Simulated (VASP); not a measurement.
# SnO2 in VASP: notebook

The runs below take SnO2 through single point, with PBE+D3(BJ).

All numbers are computed with VASP 6.6.1; they aren't measurements. Logs are shortened: lines on timing, memory, paths and dates and some standing lists are left out, and cuts for length are marked.

## (1) The cell of the first run

The cell holds a slab with vacuum, 3 atoms: a = 3.472 Å, b = 3.472 Å, c = 32.000 Å, α = 90.00°, β = 90.00°, γ = 120.00°.

## (2) Single point, PBE+D3(BJ)

Input file INCAR:

```
SYSTEM = SnO2
ALGO = Normal
DIPOL = 0.5 0.5 0.500
EDIFF = 1E-6
ENCUT = 520
GGA = PE
GGA_COMPAT = .FALSE.
IDIPOL = 3
ISIF = 2
ISMEAR = 0
IVDW = 12
LASPH = .TRUE.
LCHARG = .TRUE.
LDIPOL = .TRUE.
LELF = .TRUE.
LREAL = .FALSE.
LVACPOTAV = .TRUE.
LVHAR = .TRUE.
LWAVE = .FALSE.
NBANDS = 20
NELM = 120
NELMDL = -8
PREC = Accurate
SIGMA = 0.02
```

Input file KPOINTS:

```
k-points
0
G
  9 9 1
  0 0 0
```

Input file POSCAR:

```
SnO2
1.0
    3.4720000000      0.0000000000      0.0000000000
   -1.7360000000      3.0068402019      0.0000000000
    0.0000000000      0.0000000000     32.0000000000
Sn O
1 2
Direct
    0.0000000000      0.0000000000      0.5000000000
    0.3333333333      0.6666666667      0.5339375000
    0.6666666667      0.3333333333      0.4660625000
```

Potentials or basis: VASP PAW PBE potentials, release 64 (Sn_d, O).

Command:

```
cat potpaw_PBE.64/Sn_d/POTCAR potpaw_PBE.64/O/POTCAR > POTCAR
mpirun -np 1 vasp_std > vasp.out
```

OUTCAR:

```text
SYSTEM = SnO2
   EDIFF = 1E-6
   ENCUT = 520
   GGA = PE
   ISIF = 2
   ISMEAR = 0
   IVDW = 12
   LASPH = .TRUE.
   LREAL = .FALSE.
   NELM = 120
   NELMDL = -8
   PREC = Accurate
 IVDW          = 12

 ion  position               nearest neighbor table
   1  0.000  0.000  0.500-   2 2.28   3 2.28   2 2.28   3 2.28   3 2.28   2 2.28
   2  0.333  0.667  0.534-   1 2.28   1 2.28   1 2.28
   3  0.667  0.333  0.466-   1 2.28   1 2.28   1 2.28

  LATTYP: Found a hexagonal cell.
 ALAT       =     3.4720000000
 C/A-ratio  =     9.2165898618

  Lattice vectors:

 A1 = (   3.4720000000,   0.0000000000,   0.0000000000)
 A2 = (  -1.7360000000,   3.0068402019,   0.0000000000)
 A3 = (   0.0000000000,   0.0000000000,  32.0000000000)

Analysis of symmetry for initial positions (statically):
=====================================================================
 Subroutine PRICEL returns:
 Original cell was already a primitive cell.

 Routine SETGRP: Setting up the symmetry group for a
 hexagonal supercell.

 Subroutine GETGRP returns: Found 12 space group operations
 (whereof 12 operations were pure point group operations)
 out of a pool of 24 trial point group operations.

The static configuration has the point symmetry D_3d.

Analysis of symmetry for dynamics (positions and initial velocities):
=====================================================================
 Subroutine PRICEL returns:
 Original cell was already a primitive cell.

 Routine SETGRP: Setting up the symmetry group for a
 hexagonal supercell.

 Subroutine GETGRP returns: Found 12 space group operations
 (whereof 12 operations were pure point group operations)
 out of a pool of 24 trial point group operations.

The dynamic configuration has the point symmetry D_3d.

 Subroutine INISYM returns: Found 12 space group operations
 (whereof 12 operations are pure point group operations),
 and found     1 'primitive' translations

----------------------------------------------------------------------------------------

                                     Primitive cell

  volume of cell :     334.0720

  direct lattice vectors                    reciprocal lattice vectors
     3.472000000  0.000000000  0.000000000     0.288018433  0.166287520  0.000000000
    -1.736000000  3.006840202  0.000000000     0.000000000  0.332575040  0.000000000
     0.000000000  0.000000000 32.000000000     0.000000000  0.000000000  0.031250000

  length of vectors
     3.472000000  3.472000000 32.000000000     0.332575040  0.332575040  0.031250000

  position of ions in fractional coordinates (direct lattice)
     0.000000000  0.000000000  0.500000000
     0.333333333  0.666666667  0.533937500
     0.666666667  0.333333333  0.466062500

  ion indices of the primitive-cell ions
   primitive index   ion index
                 1           1
                 2           2
                 3           3

----------------------------------------------------------------------------------------

 KPOINTS: k-points

Automatic generation of k-mesh.
 Grid dimensions read from file:
 generate k-points for:    9    9    1

 Generating k-lattice:

  Cartesian coordinates                     Fractional coordinates (reciprocal lattice)
     0.032002048  0.018476391  0.000000000     0.111111111  0.000000000  0.000000000
     0.000000000  0.036952782  0.000000000     0.000000000  0.111111111  0.000000000
     0.000000000  0.000000000  0.031250000     0.000000000  0.000000000  1.000000000

  Length of vectors
     0.036952782  0.036952782  0.031250000

  Shift w.r.t. Gamma in fractional coordinates (k-lattice)
     0.000000000  0.000000000  0.000000000

 Subroutine IBZKPT returns following result:
 ===========================================

 Found     12 irreducible k-points:

 Following reciprocal coordinates:
            Coordinates               Weight
  0.000000  0.000000  0.000000      1.000000
  0.111111  0.000000  0.000000      6.000000
  0.222222 -0.000000  0.000000      6.000000
  0.333333 -0.000000  0.000000      6.000000
  0.444444 -0.000000  0.000000      6.000000
  0.111111  0.111111  0.000000      6.000000
  0.222222  0.111111  0.000000     12.000000
  0.333333  0.111111  0.000000     12.000000
  0.444444  0.111111  0.000000      6.000000
  0.222222  0.222222  0.000000      6.000000
  0.333333  0.222222  0.000000     12.000000
  0.333333  0.333333  0.000000      2.000000
   k-points           NKPTS =     12   k-points in BZ     NKDIM =     12   number of bands    NBANDS=     20
   number of dos      NEDOS =    301   number of ions     NIONS =      3
   total plane-waves  NPLWV = 188160
   dimension x,y,z NGX =    28 NGY =   28 NGZ =  240
   dimension x,y,z NGXF=    56 NGYF=   56 NGZF=  480
   ions per type =               1   2
   NGX,Y,Z   is equivalent  to a cutoff of  13.41, 13.41, 12.47 a.u.
   NGXF,Y,Z  is equivalent  to a cutoff of  26.81, 26.81, 24.94 a.u.
 SYSTEM =  SnO2
   PREC   = accura    normal or accurate (medium, high low for compatibility)
   ISTART =      0    job   : 0-new  1-cont  2-samecut
   ICHARG =      2    charge: 1-file 2-atom 10-const
   ISPIN  =      1    spin polarized calculation?
   LNONCOLLINEAR =      F non collinear calculations
   LSORBIT =      F    spin-orbit coupling
   LASPH  =      T    aspherical Exc in radial PAW
   ENCUT  =  520.0 eV  38.22 Ry    6.18 a.u.   6.46  6.46 59.50*2*pi/ulx,y,z
   NELM   =    120;   NELMIN=  2; NELMDL= -8     # of ELM steps
   EDIFF  = 0.1E-05   stopping-criterion for ELM
   LREAL  =      F    real-space projection
   EDIFFG = 0.1E-04   stopping-criterion for IOM
   NSW    =      0    number of steps for IOM
   IBRION =     -1    ionic relax: 0-MD 1-quasi-New 2-CG
   NFREE  =      0    steps in history (QN), initial steepest desc. (CG)
   ISIF   =      2    stress and relaxation
   ISYM   =      2    0-nonsym 1-usesym 2-fastsym
   POTIM  = 0.5000    time-step for ionic-motion
   TEBEG  =    0.0;   TEEND  =   0.0 temperature during run
   PSTRESS=    0.0 pullay stress
   NELECT =      26.0000    total number of electrons
   NUPDOWN=      -1.0000    fix difference up-down
   EMIN   =  10.00;   EMAX   =-10.00  energy-range for DOS
   EFERMI =   0.00;   METHOD = LEGACY
   ISMEAR =     0;   SIGMA  =   0.02  broadening in eV -4-tet -1-fermi 0-gaus
[... 21 lines left out ...]
   NGX = 13   NGY = 13   NGZ =119

 number of electron      26.0000013 magnetization

 dipolmoment           0.000000      0.000000     -0.000000 electrons x Angstroem

 Free energy of the ion-electron system (eV)
  ---------------------------------------------------
  ext. energy  EPLUGINS =         0.00000000
  ---------------------------------------------------
  free energy    TOTEN  =       -17.47509730 eV

  energy without entropy =      -17.47509730  energy(sigma->0) =      -17.47509730

 E-fermi :  -6.5905     XC(G=0):  -1.6978

 val. band max:       -6.6859117057   @ k =   0.2222   0.2222   0.0000
 cond. band min:      -5.2594968759   @ k =   0.0000   0.0000   0.0000
 fundamental gap:      1.4264148298
 Fermi energy:        -6.5905026577

 k-point     1 :       0.0000    0.0000    0.0000
  band No.  band energies     occupation
      1     -26.8168      2.00000
      2     -26.7003      2.00000
      3     -26.7003      2.00000
      4     -26.6645      2.00000
      5     -26.6645      2.00000
      6     -23.4634      2.00000
[... 12 lines left out ...]
     19       1.8308      0.00000
     20       2.1946      0.00000

 k-point     2 :       0.1111    0.0000    0.0000
  band No.  band energies     occupation
      1     -26.8049      2.00000
      2     -26.7377      2.00000
      3     -26.6956      2.00000
      4     -26.6681      2.00000
      5     -26.6573      2.00000
      6     -23.3924      2.00000
[... 12 lines left out ...]
     19       2.0342      0.00000
     20       2.1269      0.00000

 k-point     3 :       0.2222   -0.0000    0.0000
  band No.  band energies     occupation
      1     -26.8441      2.00000
      2     -26.7633      2.00000
      3     -26.6947      2.00000
      4     -26.6744      2.00000
      5     -26.6277      2.00000
      6     -23.1899      2.00000
[... 12 lines left out ...]
     19       2.4299      0.00000
     20       2.6441      0.00000

 k-point     4 :       0.3333   -0.0000    0.0000
  band No.  band energies     occupation
      1     -26.9459      2.00000
      2     -26.7410      2.00000
      3     -26.6996      2.00000
      4     -26.6718      2.00000
      5     -26.5878      2.00000
      6     -22.9107      2.00000
[... 12 lines left out ...]
     19       3.4185      0.00000
     20       3.4909      0.00000

 k-point     5 :       0.4444   -0.0000    0.0000
  band No.  band energies     occupation
      1     -27.0105      2.00000
      2     -26.7358      2.00000
      3     -26.7035      2.00000
      4     -26.6607      2.00000
      5     -26.5608      2.00000
      6     -22.6867      2.00000
[... 12 lines left out ...]
     19       4.2657      0.00000
     20       4.5826      0.00000

 k-point     6 :       0.1111    0.1111    0.0000
  band No.  band energies     occupation
      1     -26.7998      2.00000
      2     -26.7860      2.00000
      3     -26.6959      2.00000
      4     -26.6734      2.00000
      5     -26.6378      2.00000
      6     -23.2531      2.00000
[... 12 lines left out ...]
     19       2.2478      0.00000
     20       2.4400      0.00000

 k-point     7 :       0.2222    0.1111    0.0000
  band No.  band energies     occupation
      1     -26.8903      2.00000
      2     -26.7576      2.00000
      3     -26.7045      2.00000
      4     -26.6772      2.00000
      5     -26.6065      2.00000
      6     -22.9972      2.00000
[... 12 lines left out ...]
     19       3.0184      0.00000
     20       3.1825      0.00000

 k-point     8 :       0.3333    0.1111    0.0000
  band No.  band energies     occupation
      1     -26.9671      2.00000
      2     -26.7370      2.00000
      3     -26.7161      2.00000
      4     -26.6683      2.00000
      5     -26.5836      2.00000
      6     -22.7123      2.00000
[... 12 lines left out ...]
     19       3.8619      0.00000
     20       4.2274      0.00000

 k-point     9 :       0.4444    0.1111    0.0000
  band No.  band energies     occupation
      1     -26.9968      2.00000
      2     -26.7280      2.00000
      3     -26.7254      2.00000
      4     -26.6596      2.00000
      5     -26.5763      2.00000
      6     -22.5738      2.00000
[... 12 lines left out ...]
     19       4.7303      0.00000
     20       5.1092      0.00000

 k-point    10 :       0.2222    0.2222    0.0000
  band No.  band energies     occupation
      1     -26.9216      2.00000
      2     -26.7659      2.00000
      3     -26.7128      2.00000
      4     -26.6772      2.00000
      5     -26.5990      2.00000
      6     -22.7040      2.00000
[... 12 lines left out ...]
     19       3.7022      0.00000
     20       4.0258      0.00000

 k-point    11 :       0.3333    0.2222    0.0000
  band No.  band energies     occupation
      1     -26.9364      2.00000
      2     -26.7846      2.00000
      3     -26.7097      2.00000
      4     -26.6641      2.00000
      5     -26.6096      2.00000
      6     -22.4257      2.00000
[... 12 lines left out ...]
     19       4.6162      0.00000
     20       5.4408      0.00000

 k-point    12 :       0.3333    0.3333    0.0000
  band No.  band energies     occupation
      1     -26.8656      2.00000
      2     -26.8656      2.00000
      3     -26.6984      2.00000
      4     -26.6448      2.00000
      5     -26.6448      2.00000
      6     -22.1350      2.00000
[... 12 lines left out ...]
     19       5.2015      0.00000
     20       5.2015      0.00000

------------------------ aborting loop because EDIFF is reached ----------------------------------------

 vacuum level on the upper side and lower side of the slab       (xc-potential included)        -0.124        -0.124

 Edisp (eV)   -0.29691

 E8    (eV) :    -0.1252

  FORCE on cell =-STRESS in cart. coord.  units (eV):
  Direction    XX          YY          ZZ          XY          YZ          ZX
  --------------------------------------------------------------------------------------
  -------------------------------------------------------------------------------------
  Total      -7.65145    -7.65145    -3.51378     0.00000     0.00000     0.00000
  in kB     -36.69561   -36.69561   -16.85173     0.00000     0.00000     0.00000
  external pressure =      -30.08 kB  Pullay stress =        0.00 kB

 VOLUME and BASIS-vectors are now :
 -----------------------------------------------------------------------------
  energy-cutoff  :      520.00
  volume of cell :      334.07
      direct lattice vectors                 reciprocal lattice vectors
     3.472000000  0.000000000  0.000000000     0.288018433  0.166287520  0.000000000
    -1.736000000  3.006840202  0.000000000     0.000000000  0.332575040  0.000000000
     0.000000000  0.000000000 32.000000000     0.000000000  0.000000000  0.031250000

 POSITION                                       TOTAL-FORCE (eV/Angst)
 -----------------------------------------------------------------------------------
      0.00000      0.00000     16.00000        -0.000000      0.000000      0.000000
     -0.00000      2.00456     17.08600         0.000000     -0.000000     -1.591506
      1.73600      1.00228     14.91400        -0.000000      0.000000      1.591506
 -----------------------------------------------------------------------------------
    total drift:                                0.000000     -0.000000      0.000000

  FREE ENERGIE OF THE ION-ELECTRON SYSTEM (eV)
  ---------------------------------------------------
  free  energy   TOTEN  =       -17.7720055925 eV

  energy  without entropy=      -17.7720055925  energy(sigma->0) =      -17.77200559

 vacuum level on the upper side and lower side of the slab         1.543         1.543
```

It took 2.3 min on 1 thread of Intel Xeon (Emerald Rapids), shared host; peak memory 0.49 GiB.

Results:

| Property | Result |
| --- | --- |
| Free energy | -17.7720 eV |
| Largest force | 1.592 eV/Å |
| Band gap on the k mesh | 1.43 eV (least direct gap 1.70 eV) |
| Dispersion energy per atom | -0.099 eV |
| Ionisation potential of the upper face | 8.23 eV |

Forces in eV/Å, atoms in the order of the input:
```
Sn   0.000  0.000  0.000
O    0.000  0.000 -1.592
O    0.000  0.000  1.592
```

Caveat: spin-orbit coupling is left out, which moves the levels of the heavy elements.

## (3) Single point, PBE+D3(BJ)

This run uses another cell than the first one.

Input file INCAR:

```
PREC = Accurate ; ENCUT = 520
EDIFF = 1E-6 ; ISMEAR = 0
SIGMA = 0.02 ; LREAL = False
LASPH = True ; NELM = 120
ALGO = Normal ; ISIF = 2
LWAVE = False ; LCHARG = False
LDIPOL = True ; IDIPOL = 3
DIPOL = 0.5 0.5 0.500 ; GGA = PE
IVDW = 12 ; NBANDS = 20
GGA_COMPAT = False ; NELMDL = -8
```

Input file KPOINTS:

```
Automatic mesh
0
Gamma
  9 9 1
```

Input file POSCAR:

```
SnO2
1.0
    3.3010000000      0.0000000000      0.0000000000
   -1.6505000000      2.8587498579      0.0000000000
    0.0000000000      0.0000000000     32.0000000000
Sn O
1 2
Direct
    0.0000000000      0.0000000000      0.5000000000
    0.3333333333      0.6666666667      0.5306406250
    0.6666666667      0.3333333333      0.4693593750
```

Potentials or basis: VASP PAW PBE potentials, release 64 (Sn_d, O).

Command:

```
cat potpaw_PBE.64/Sn_d/POTCAR potpaw_PBE.64/O/POTCAR > POTCAR
mpirun -np 1 vasp_std > vasp.out
```

Wall time 2.8 min (1 thread of Intel Xeon (Emerald Rapids), shared host); peak memory 0.48 GiB.

Results (log left out):

| Quantity | Value |
| --- | --- |
| Free energy | -18.4788 eV |
| Largest force | 0.009 eV/Å |
| Band gap on the k mesh | 2.20 eV (least direct gap 2.76 eV) |
| Dispersion energy per atom | -0.111 eV |

Forces in eV/Å, atoms in the order of the input:
```
Sn   0.000  0.000  0.000
O    0.000  0.000  0.009
O    0.000  0.000 -0.009
```

Levels at points of the mesh, in eV from the valence-band top:
| k point | band 10 | band 11 | band 12 | band 13 | band 14 | band 15 | band 16 | band 17 |
| --- | --- | --- | --- | --- | --- | --- | --- | --- |
| (0.00, 0.00, 0.00) | -1.24 | -0.88 | -0.88 | -0.57 | 2.20 | 5.49 | 7.88 | 7.92 |

Caveat: spin-orbit coupling is left out, which moves the levels of the heavy elements.

## (4) Single point, PBE+D3(BJ)

This run uses another cell than the first one.

Input file INCAR:

```
SYSTEM = SnO2
  ALGO = Normal
  DIPOL = 0.5 0.5 0.500
  EDIFF = 1E-6
  ENCUT = 520
  GGA = PE
  GGA_COMPAT = .False.
  IDIPOL = 3
  ISIF = 2
  ISMEAR = 0
  IVDW = 12
  LASPH = .True.
  LCHARG = .False.
  LDIPOL = .True.
  LREAL = .False.
  LWAVE = .False.
  NBANDS = 20
  NELM = 120
  NELMDL = -8
  PREC = Accurate
  SIGMA = 0.02
```

Input file KPOINTS:

```
k-points
0
Gamma
  9 9 1
  0 0 0
```

Input file POSCAR:

```
SnO2
1.0
    3.3010000000      0.0000000000      0.0000000000
   -1.6505000000      2.8587498579      0.0000000000
    0.0000000000      0.0000000000     32.0000000000
Sn O
1 2
Direct
    0.0000000000      0.0000000000      0.5000000000
    0.3333333333      0.6666666667      0.5284375000
    0.6666666667      0.3333333333      0.4715625000
```

Command:

```
cat potpaw_PBE.64/Sn_d/POTCAR potpaw_PBE.64/O/POTCAR > POTCAR
mpirun -np 1 vasp_std > vasp.out
```

Wall time 2.7 min (1 thread of Intel Xeon 8481C, shared host); peak memory 0.47 GiB.

Results (log left out):

| Property | Result |
| --- | --- |
| Free energy | -18.4157 eV |
| Largest force | 0.895 eV/Å |
| Band gap on the k mesh | 2.23 eV (least direct gap 2.98 eV) |
| Dispersion energy per atom | -0.112 eV |

Forces on the atoms (eV/Å):
```
Sn   0.000  0.000  0.000
O    0.000  0.000  0.895
O    0.000  0.000 -0.895
```

Levels at points of the mesh, in eV from the valence-band top:
```tsv
k point	band 9	band 10	band 11	band 12	band 13	band 14	band 15	band 16	band 17	band 18
(0.00, 0.00, 0.00)	-1.40	-1.40	-1.06	-1.06	-0.76	2.23	5.64	7.63	7.68	7.93
```

Caveat: spin-orbit coupling is left out, which moves the levels of the heavy elements.

## (5) Single point, PBE+D3(BJ)

This run uses another cell than the first one.

Input file INCAR:

```
PREC = Accurate
ENCUT = 520
EDIFF = 1E-6
ISMEAR = 0
SIGMA = 0.02
LREAL = False
LASPH = True
NELM = 120
ALGO = Normal
ISIF = 2
LWAVE = False
LCHARG = True
LDIPOL = True
IDIPOL = 3
DIPOL = 0.5 0.5 0.500
GGA = PE
IVDW = 12
LELF = True
LVHAR = True
LVACPOTAV = True
NBANDS = 20
GGA_COMPAT = False
NELMDL = -8
```

Input file KPOINTS:

```
regular mesh
0
Gamma
  9 9 1
```

Input file POSCAR:

```
SnO2
1.0
    3.2150000000      0.0000000000      0.0000000000
   -1.6075000000      2.7842716732      0.0000000000
    0.0000000000      0.0000000000     32.0000000000
Sn O
1 2
Direct
    0.0000000000      0.0000000000      0.5000000000
    0.3333333333      0.6666666667      0.5350312500
    0.6666666667      0.3333333333      0.4649687500
```

Command:

```
cat potpaw_PBE.64/Sn_d/POTCAR potpaw_PBE.64/O/POTCAR > POTCAR
mpirun -np 1 vasp_std > vasp.out
```

It took 1.7 min on 1 thread of Intel Xeon 8481C, shared host; peak memory 0.4 GiB.

Results (log left out):

```
Free energy                            : -18.4004 eV
Largest force                          : 1.267 eV/Å
Band gap on the k mesh                 : 2.54 eV (least direct gap 2.94 eV)
Dispersion energy per atom             : -0.116 eV
Ionisation potential of the upper face : 8.72 eV
```

Forces on the atoms (eV/Å):
```
Sn   0.000  0.000  0.000
O    0.000  0.000 -1.267
O    0.000  0.000  1.267
```

Levels at points of the mesh, in eV from the valence-band top:
```csv
k point,band 10,band 11,band 12,band 13,band 14,band 15,band 16,band 17
"(0.00, 0.00, 0.00)",-0.83,-0.43,-0.43,-0.40,2.54,5.64,8.48,8.50
```

Caveat: spin-orbit coupling is left out, which moves the levels of the heavy elements.

## (6) Summary

```tsv
cell	gap on the mesh (eV)	largest force (eV/Å)
a = 3.472, b = 3.472, c = 32.000 Å, angles 90.0, 90.0, 120.0°, 3 atoms, atomic positions A	1.43	1.59
a = 3.301, b = 3.301, c = 32.000 Å, angles 90.0, 90.0, 120.0°, 3 atoms, atomic positions B	2.20	0.01
a = 3.301, b = 3.301, c = 32.000 Å, angles 90.0, 90.0, 120.0°, 3 atoms, atomic positions C	2.23	0.90
a = 3.215, b = 3.215, c = 32.000 Å, angles 90.0, 90.0, 120.0°, 3 atoms, atomic positions D	2.54	1.27
```

Alike in all rows: task single point; level PBE+D3(BJ); potentials or basis VASP PAW PBE potentials, release 64 (Sn_d, O); no spin polarisation; k mesh 9 × 9 × 1; cutoff (eV) 520; smearing gaussian 0.02 eV.

Caveats: spin-orbit coupling is left out, which moves the levels of the heavy elements.

Absolute energies hang on the potentials; compare differences alone.
